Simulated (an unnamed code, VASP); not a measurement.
Fe2PbO: VASP beside the unnamed code

INCAR

```
SYSTEM = Fe2PbO
  ALGO = Normal
  EDIFF = 1E-7
  EDIFFG = -0.08
  ENCUT = 600
  GGA = PE
  GGA_COMPAT = .False.
  IBRION = 2
  ISIF = 3
  ISMEAR = 0
  ISPIN = 2
  LASPH = .True.
  LCHARG = .False.
  LMAXMIX = 4
  LORBIT = 11
  LREAL = .False.
  LWAVE = .False.
  MAGMOM = 4 4 0 0
  NELM = 200
  NELMIN = 4
  NSW = 36
  PREC = Accurate
  SIGMA = 0.2
```

File KPOINTS:

```
k-points
0
Gamma
  5 5 5
  0 0 0
```

Contents of POSCAR:

```
Fe2PbO
1.0
    4.8235320300      0.0000000000      0.0000000000
   -2.4117660200      4.1773012800      0.0000000000
    0.0000000000      0.0000000000      3.8101094200
Fe Pb O
2 1 1
Direct
    0.3333333300      0.6666666700      0.5000000000
    0.6666666700      0.3333333300      0.5000000000
    0.0000000000      0.0000000000      0.0000000000
    0.0000000000      0.0000000000      0.5000000000
```

Input for the unnamed code:

```yaml
crystal:
  lattice:
    - [4.82353203, 0.0, 0.0]
    - [-2.41176602, 4.17730128, 0.0]
    - [0.0, 0.0, 3.81010942]
  atoms:
    - { symbol: Fe, position: [0.33333333, 0.66666667, 0.5], spin: 4.0 }
    - { symbol: Fe, position: [0.66666667, 0.33333333, 0.5], spin: 4.0 }
    - { symbol: Pb, position: [0.0, 0.0, 0.0] }
    - { symbol: O, position: [0.0, 0.0, 0.5] }
basis:
  ecutwfc: 420
kpoints:
  mp_grid: { grid: [5, 5, 5] }
hamiltonian:
  xc: pbe
scf:
  occupations: { method: gaussian, width: 0.2 }
  lower_state_search: "off"
output:
  forces: true
  stress: true
  eigenvalues: true
  populations: true
magnetization:
  spin_polarized: true
relax:
  adjacent_minimum: "off"
  f_tol: 0.08
  max_steps: 16
  cell: { stress_tol: 0.8 }
```

Alike in both runs: task relaxation of cell and atoms; functional PBE; k mesh 5 × 5 × 5; occupations gaussian, width 0.2 eV; collinear spin.

|  | VASP | unnamed code |
| --- | --- | --- |
| version | VASP 6.6.1 | unnamed code |
| potentials or method | VASP PAW PBE potentials, release 64 (Fe, Pb_d, O) | scalar-relativistic, plane waves, PAW |
| plane-wave cutoff (eV) | 600 | 420 |
| valence electrons in the cell | 36 | 52 |

|  | VASP | unnamed code | unnamed code less VASP |
| --- | --- | --- | --- |
| gap on the k mesh at the Fermi level, each at its own relaxed structure (eV) | none | none | - |
| net moment per atom (μB) | 0.84 | 0.85 | +0.009 |
| size of the moment on the site where the two differ most (μB) | 1.67 | 1.63 | -0.041 |
| relaxed volume (Å³/atom) | 16.08 | 16.29 | +0.219 |
| relaxed length of the cell vector where the two differ most in proportion (Å) | 5.147 | 5.247 | +0.1000 |

Site moments also hang on the region over which each program counts them. A gap of «none» marks a metal or a gap that the smearing closes. VASP's potentials hold 36 valence electrons a cell and the unnamed code's 52, so a difference there can come from the potentials and not from the codes.

Spin-orbit coupling is off throughout. Noted on VASP's run: the volume moved by over 15 %.

Cost of the runs:

- unnamed code: 42 s of wall time on 1 thread of an AMD EPYC 9R45 (Zen 5), started by `dft run input.yaml --threads 1 --pin off --max-ram 2560MiB --backend cpu --events-out ev --progress --plain --runs-dir out`.

Each run was timed once on a shared host, so it is rough. The unnamed code's time covers its whole relaxation, of 17 steps. The unnamed code was a development build. These times show the scale of the cost.
